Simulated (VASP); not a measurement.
# LuSb2 (Fd-3m) in VASP: single point with PBEsol

Aim: the single point of LuSb2 with PBEsol.

Program: VASP 6.6.1. These are calculated values, not measurements. Logs are shortened: lines on timing, memory, paths and dates and some standing lists are left out, and cuts for length are marked.

**1. The cell of the first run**

Symmetry: Fd-3m, No. 227, cubic system. Conventional cell: a = 8.495 Å, b = 8.495 Å, c = 8.495 Å, α = 90.00°, β = 90.00°, γ = 90.00°. Within 4.6 Å of Lu (site symmetry -43m) lie 12 Sb at 3.52 Å and 4 Lu at 3.68 Å. Within 4.0 Å of Sb (site symmetry -3m) lie 6 Sb at 3.00 Å and 6 Lu at 3.52 Å.

**2. Single point, PBEsol**

Input file INCAR:

```
PREC = Accurate
ENCUT = 600
EDIFF = 1E-6
ISMEAR = 1
SIGMA = 0.1297
LREAL = False
LASPH = True
NELM = 120
ALGO = Normal
ISIF = 2
LWAVE = False
LCHARG = False
GGA = PS
NBANDS = 44
GGA_COMPAT = False
```

Input file KPOINTS:

```
regular mesh
0
Gamma
  7 7 7
```

Input file POSCAR:

```
LuSb2
1.0
    0.0000000000      4.2474920000      4.2474920000
    4.2474920000      0.0000000000      4.2474920000
    4.2474920000      4.2474920000      0.0000000000
Lu Sb
2 4
Direct
    0.0000000000      0.0000000000      0.0000000000
    0.2500000000      0.2500000000      0.2500000000
    0.6250000000      0.6250000000      0.6250000000
    0.1250000000      0.6250000000      0.6250000000
    0.6250000000      0.6250000000      0.1250000000
    0.6250000000      0.1250000000      0.6250000000
```

Potentials or basis: VASP PAW PBE potentials, release 64 (Lu, Sb).

Started as:

```console
> cat potpaw_PBE.64/Lu/POTCAR potpaw_PBE.64/Sb/POTCAR > POTCAR
> mpirun -np 1 vasp_std > vasp.out
```

OUTCAR:

```text
PREC = Accurate
   ENCUT = 600
   EDIFF = 1E-6
   ISMEAR = 1
   LREAL = False
   LASPH = True
   NELM = 120
   ISIF = 2
   GGA = PS

 ion  position               nearest neighbor table
   1  0.000  0.000  0.000-   4 3.52   5 3.52   6 3.52   3 3.52   4 3.52   5 3.52   3 3.52   4 3.52
                             6 3.52   3 3.52   5 3.52   6 3.52   2 3.68   2 3.68   2 3.68   2 3.68
   2  0.250  0.250  0.250-   4 3.52   5 3.52   6 3.52   3 3.52   4 3.52   6 3.52   3 3.52   4 3.52
                             5 3.52   3 3.52   5 3.52   6 3.52   1 3.68   1 3.68   1 3.68   1 3.68
   3  0.625  0.625  0.625-   4 3.00   5 3.00   6 3.00   5 3.00   6 3.00   4 3.00   1 3.52   2 3.52
                             1 3.52   2 3.52   1 3.52   2 3.52
   4  0.125  0.625  0.625-   3 3.00   5 3.00   6 3.00   3 3.00   5 3.00   6 3.00   1 3.52   2 3.52
                             2 3.52   1 3.52   2 3.52   1 3.52
   5  0.625  0.625  0.125-   3 3.00   3 3.00   4 3.00   6 3.00   6 3.00   4 3.00   1 3.52   2 3.52
                             1 3.52   2 3.52   1 3.52   2 3.52
   6  0.625  0.125  0.625-   3 3.00   5 3.00   3 3.00   4 3.00   5 3.00   4 3.00   1 3.52   2 3.52
                             1 3.52   2 3.52   1 3.52   2 3.52

  LATTYP: Found a face centered cubic cell.
 ALAT       =     8.4949840000

  Lattice vectors:

 A1 = (   0.0000000000,   4.2474920000,   4.2474920000)
 A2 = (   4.2474920000,   0.0000000000,   4.2474920000)
 A3 = (   4.2474920000,   4.2474920000,   0.0000000000)

Analysis of symmetry for initial positions (statically):
=====================================================================
 Subroutine PRICEL returns:
 Original cell was already a primitive cell.

 Routine SETGRP: Setting up the symmetry group for a
 face centered cubic supercell.

 Subroutine GETGRP returns: Found 48 space group operations
 (whereof 24 operations were pure point group operations)
 out of a pool of 48 trial point group operations.

The static configuration has the point symmetry T_d .
 The point group associated with its full space group is O_h .

Analysis of symmetry for dynamics (positions and initial velocities):
=====================================================================
 Subroutine PRICEL returns:
 Original cell was already a primitive cell.

 Routine SETGRP: Setting up the symmetry group for a
 face centered cubic supercell.

 Subroutine GETGRP returns: Found 48 space group operations
 (whereof 24 operations were pure point group operations)
 out of a pool of 48 trial point group operations.

The dynamic configuration has the point symmetry T_d .
 The point group associated with its full space group is O_h .

 Subroutine INISYM returns: Found 48 space group operations
 (whereof 24 operations are pure point group operations),
 and found     1 'primitive' translations

----------------------------------------------------------------------------------------

                                     Primitive cell

  volume of cell :     153.2596

  direct lattice vectors                    reciprocal lattice vectors
     0.000000000  4.247492000  4.247492000    -0.117716525  0.117716525  0.117716525
     4.247492000  0.000000000  4.247492000     0.117716525 -0.117716525  0.117716525
     4.247492000  4.247492000  0.000000000     0.117716525  0.117716525 -0.117716525

  length of vectors
     6.006860792  6.006860792  6.006860792     0.203891003  0.203891003  0.203891003

  position of ions in fractional coordinates (direct lattice)
     0.000000000  0.000000000  0.000000000
     0.250000000  0.250000000  0.250000000
     0.625000000  0.625000000  0.625000000
     0.125000000  0.625000000  0.625000000
     0.625000000  0.625000000  0.125000000
     0.625000000  0.125000000  0.625000000

  ion indices of the primitive-cell ions
   primitive index   ion index
                 1           1
                 2           2
                 3           3
                 4           4
                 5           5
                 6           6

----------------------------------------------------------------------------------------

 KPOINTS: regular mesh

Automatic generation of k-mesh.
 Grid dimensions read from file:
 generate k-points for:    7    7    7

 Generating k-lattice:

  Cartesian coordinates                     Fractional coordinates (reciprocal lattice)
    -0.016816646  0.016816646  0.016816646     0.142857143  0.000000000  0.000000000
     0.016816646 -0.016816646  0.016816646     0.000000000  0.142857143  0.000000000
     0.016816646  0.016816646 -0.016816646     0.000000000  0.000000000  0.142857143

  Length of vectors
     0.029127286  0.029127286  0.029127286

  Shift w.r.t. Gamma in fractional coordinates (k-lattice)
     0.000000000  0.000000000  0.000000000

 Subroutine IBZKPT returns following result:
 ===========================================

 Found     20 irreducible k-points:

 Following reciprocal coordinates:
            Coordinates               Weight
  0.000000  0.000000  0.000000      1.000000
  0.142857  0.000000  0.000000      8.000000
  0.285714  0.000000  0.000000      8.000000
  0.428571  0.000000  0.000000      8.000000
  0.142857  0.142857  0.000000      6.000000
  0.285714  0.142857  0.000000     24.000000
[... 12 lines left out ...]
 -0.428571  0.428571  0.142857     24.000000
 -0.285714  0.428571  0.142857     24.000000
   k-points           NKPTS =     20   k-points in BZ     NKDIM =     20   number of bands    NBANDS=     44
   number of dos      NEDOS =    301   number of ions     NIONS =      6
   total plane-waves  NPLWV = 110592
   dimension x,y,z NGX =    48 NGY =   48 NGZ =   48
   dimension x,y,z NGXF=    96 NGYF=   96 NGZF=   96
   ions per type =               2   4
   NGX,Y,Z   is equivalent  to a cutoff of  13.28, 13.28, 13.28 a.u.
   NGXF,Y,Z  is equivalent  to a cutoff of  26.57, 26.57, 26.57 a.u.
 SYSTEM =  unknown system
   PREC   = accura    normal or accurate (medium, high low for compatibility)
   ISTART =      0    job   : 0-new  1-cont  2-samecut
   ICHARG =      2    charge: 1-file 2-atom 10-const
   ISPIN  =      1    spin polarized calculation?
   LNONCOLLINEAR =      F non collinear calculations
   LSORBIT =      F    spin-orbit coupling
   LASPH  =      T    aspherical Exc in radial PAW
   ENCUT  =  600.0 eV  44.10 Ry    6.64 a.u.  12.00 12.00 12.00*2*pi/ulx,y,z
   NELM   =    120;   NELMIN=  2; NELMDL= -5     # of ELM steps
   EDIFF  = 0.1E-05   stopping-criterion for ELM
   LREAL  =      F    real-space projection
   EDIFFG = 0.1E-04   stopping-criterion for IOM
   NSW    =      0    number of steps for IOM
   IBRION =     -1    ionic relax: 0-MD 1-quasi-New 2-CG
   NFREE  =      0    steps in history (QN), initial steepest desc. (CG)
   ISIF   =      2    stress and relaxation
   ISYM   =      2    0-nonsym 1-usesym 2-fastsym
   POTIM  = 0.5000    time-step for ionic-motion
   TEBEG  =    0.0;   TEEND  =   0.0 temperature during run
   PSTRESS=    0.0 pullay stress
   NELECT =      70.0000    total number of electrons
   NUPDOWN=      -1.0000    fix difference up-down
   EMIN   =  10.00;   EMAX   =-10.00  energy-range for DOS
   EFERMI =   0.00;   METHOD = LEGACY
   ISMEAR =     1;   SIGMA  =   0.13  broadening in eV -4-tet -1-fermi 0-gaus
   EFERMI_NEDOS =   21; number of points for ismear=-14 and -15
   IALGO  =     38    algorithm
   IMIX   =      4    mixing-type and parameters
     AMIX     =   0.40;   BMIX     =  1.00
     AMIX_MAG =   1.60;   BMIX_MAG =  1.00
  volume/ion in A,a.u.               =      25.54       172.37
  Fermi-wavevector in a.u.,A,eV,Ry     =   1.260758  2.382486 21.626594  1.589510
  Thomas-Fermi vector in A             =   2.394251
   LORBIT       =      0    0 simple, 1 ext, 2 COOP (PROOUT), +10 PAW based schemes
   GGA     = PS    functional components
   LHFCALC =     F    Hartree Fock is set to
   AEXX    =    0.0000 exact exchange contribution
   IVDW    =     0    specifies the selected vdW correction
   LEPSILON=     F    determine dielectric tensor
   LRPA    =     F    only Hartree local field effects (RPA)
 non-spin polarized calculation
 Methfessel and Paxton  Order N= 1 SIGMA  =   0.13
  energy-cutoff  :      600.00
  volume of cell :      153.26
 maximum number of plane-waves:      5133
   NGX = 23   NGY = 23   NGZ = 23

 number of electron      69.9999993 magnetization

 Free energy of the ion-electron system (eV)
  ---------------------------------------------------
  ext. energy  EPLUGINS =         0.00000000
  ---------------------------------------------------
  free energy    TOTEN  =       -28.14461514 eV

  energy without entropy =      -28.13999278  energy(sigma->0) =      -28.14307435

 E-fermi :   7.6016     XC(G=0): -10.8065

 val. band max:        7.5974077282   @ k =   0.4286   0.2857   0.1429
 cond. band min:       7.6260116698   @ k =   0.1429   0.1429   0.0000
 fundamental gap:      0.0286039416
 Fermi energy:         7.6016400736

 k-point     1 :       0.0000    0.0000    0.0000
  band No.  band energies     occupation
      1     -49.6906      2.00000
      2     -49.6828      2.00000
      3     -20.3502      2.00000
      4     -20.3502      2.00000
      5     -20.3502      2.00000
      6     -20.2796      2.00000
[... 36 lines left out ...]
     43      10.9749      0.00000
     44      10.9827      0.00000

 k-point     2 :       0.1429    0.0000    0.0000
  band No.  band energies     occupation
      1     -49.6904      2.00000
      2     -49.6831      2.00000
      3     -20.3518      2.00000
      4     -20.3518      2.00000
      5     -20.3501      2.00000
      6     -20.2803      2.00000
[... 36 lines left out ...]
     43      11.0138      0.00000
     44      11.0196      0.00000

 k-point     3 :       0.2857    0.0000    0.0000
  band No.  band energies     occupation
      1     -49.6896      2.00000
      2     -49.6839      2.00000
      3     -20.3552      2.00000
      4     -20.3552      2.00000
      5     -20.3497      2.00000
      6     -20.2819      2.00000
[... 788 lines left out ...]
     43      10.3704      0.00000
     44      10.5672      0.00000

 k-point    20 :      -0.2857    0.4286    0.1429
  band No.  band energies     occupation
      1     -49.6873      2.00000
      2     -49.6862      2.00000
      3     -20.3672      2.00000
      4     -20.3643      2.00000
      5     -20.3232      2.00000
      6     -20.3083      2.00000
[... 36 lines left out ...]
     43      10.0017     -0.00000
     44      10.2036      0.00000

------------------------ aborting loop because EDIFF is reached ----------------------------------------

  FORCE on cell =-STRESS in cart. coord.  units (eV):
  Direction    XX          YY          ZZ          XY          YZ          ZX
  --------------------------------------------------------------------------------------
  -------------------------------------------------------------------------------------
  Total        4.7617645      4.7617645      4.7617645      0.0000000      0.0000000      0.0000000
  in kB       49.7795300     49.7795300     49.7795300      0.0000000      0.0000000      0.0000000
  external PRESSURE =      49.7795300 kB  Pullay stress =       0.0000000 kB

 VOLUME and BASIS-vectors are now :
 -----------------------------------------------------------------------------
  energy-cutoff  :      600.00
  volume of cell :      153.26
      direct lattice vectors                 reciprocal lattice vectors
     0.000000000  4.247492000  4.247492000    -0.117716525  0.117716525  0.117716525
     4.247492000  0.000000000  4.247492000     0.117716525 -0.117716525  0.117716525
     4.247492000  4.247492000  0.000000000     0.117716525  0.117716525 -0.117716525

 POSITION                                       TOTAL-FORCE (eV/Angst)
 -----------------------------------------------------------------------------------
      0.00000      0.00000      0.00000        -0.000000     -0.000000     -0.000000
      2.12375      2.12375      2.12375         0.000000      0.000000      0.000000
      5.30937      5.30937      5.30937        -0.000000      0.000000      0.000000
      5.30937      3.18562      3.18562        -0.000000      0.000000      0.000000
      3.18562      3.18562      5.30937        -0.000000      0.000000      0.000000
      3.18562      5.30937      3.18562        -0.000000      0.000000      0.000000
 -----------------------------------------------------------------------------------
    total drift:                               -0.000000      0.000000     -0.000000

  FREE ENERGIE OF THE ION-ELECTRON SYSTEM (eV)
  ---------------------------------------------------
  free  energy   TOTEN  =       -28.1446151351 eV

  energy  without entropy=      -28.1399927836  energy(sigma->0) =      -28.14307435
```

It took 3.8 min on 1 thread of Intel Xeon 8481C, shared host; peak memory 0.4 GiB.

Results:

* Free energy: -28.1446 eV
* Pressure: 5.0 GPa
* Band gap on the k mesh: zero (bands 35 and 36 overlap by 1.37 eV)

Caveat: the cell stands under pressure; the PAW data sets were made with another functional, which shifts forces and pressure a little; spin-orbit coupling is left out, which moves the levels of the heavy elements.

The gap in the log of VASP goes by the Fermi energy; the results here count the filled bands.